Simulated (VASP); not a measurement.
Write the native input for VASP 6.6.1 that does the following.

```
Task                   : single point
Functional             : PBE
Dispersion             : D3(BJ)
Potentials or basis    : VASP PAW PBE potentials, release 64 (H, Si, Cl)
Cutoff                 : 400 eV
k mesh                 : 1 × 1 × 1
Occupations            : fermi-dirac, width 0.02 eV
Spin                   : no spin polarisation
Dipole correction      : no
Further INCAR settings : ALGO = Normal; EDIFF = 1e-06; NBANDS = 69; NELMDL = -8
```

The structure of Si20H9Cl lies in POSCAR:

```
Si20H9Cl
1.0
    7.6791800000      0.0000000000      0.0000000000
    0.0000000000      7.6791800000      0.0000000000
    0.0000000000      0.0000000000     19.2555000000
H Si Cl
9 20 1
Direct
    0.4093926695      0.0000000000      0.0519332139
    0.0906086327      0.0000000000      0.0519332139
    0.9093939718      0.0000000000      0.0519332139
    0.5906099349      0.0000000000      0.0519332139
    0.4093926695      0.5000013022      0.0519332139
    0.0906086327      0.5000013022      0.0519332139
    0.9093939718      0.5000013022      0.0519332139
    0.5906099349      0.5000013022      0.0519332139
    0.7049059926      0.7465510640      0.4982680273
    0.2500006511      0.0000000000      0.0968814105
    0.7500019533      0.0000000000      0.0968814105
    0.2500006511      0.5000013022      0.0968814105
    0.7500019533      0.5000013022      0.0968814105
    0.2502220289      0.2498574067      0.1622705201
    0.7498196422      0.2498313622      0.1622341669
    0.2500527400      0.7540648871      0.1755082963
    0.7499759089      0.7541430205      0.1754979097
   -0.0001041778      0.2549881628      0.2275246034
    0.5000794356      0.2548188739      0.2276907896
    0.0000130222      0.7517078646      0.2455142687
    0.5000273467      0.7515646202      0.2455194620
    0.0003125334      0.0143765350      0.3009010413
    0.4997799244      0.0141030683      0.3010049077
    0.0000520889      0.4985818798      0.3048583522
    0.4999882800      0.4989074354      0.3048998987
    0.2501569178      0.0846053876      0.3577886838
    0.7498326644      0.0848658320      0.3570564254
    0.2502480734      0.3745321766      0.3332086936
    0.7497805755      0.3750530656      0.3333956532
    0.5399274402      0.7556926651      0.4885824829
```

One way to write it, as run:

INCAR

```
ALGO     = Normal         # electronic algorithm
EDIFF    = 1E-6           # SCF threshold, eV
ENCUT    = 400            # plane-wave cutoff, eV
GGA      = PE             # functional
GGA_COMPAT= False        
ISIF     = 2              # what is computed and relaxed
ISMEAR   = -1             # smearing method
IVDW     = 12             # dispersion correction
LASPH    = True           # aspherical terms in the spheres
LCHARG   = True           # write CHGCAR
LELF     = True           # ELF
LREAL    = False          # projectors in reciprocal space
LVHAR    = True         
LWAVE    = False          # write WAVECAR
NBANDS   = 69             # bands
NELM     = 120            # most SCF steps
NELMDL   = -8           
PREC     = Accurate       # precision mode
SIGMA    = 0.02           # smearing width, eV
```

KPOINTS

```
k-points
0
Gamma
  1 1 1
```

Potentials or basis: VASP PAW PBE potentials, release 64 (H, Si, Cl).

Run with:

```sh
$ cat potpaw_PBE.64/H/POTCAR potpaw_PBE.64/Si/POTCAR potpaw_PBE.64/Cl/POTCAR > POTCAR
$ mpirun -np 1 vasp_gam > vasp.out
```

Results of the run:

- Largest force: 1.024 eV/Å
- Dispersion energy per atom: -0.177 eV

Caveat: the k points lie up to 0.82 Å⁻¹ apart, too coarse for converged energies, forces and pressures; there is no dipole correction, which matters where the two faces differ.

Wall time 3.2 min on 1 thread of Intel Xeon 8481C, with other jobs on the host, peak memory 0.65 GiB.
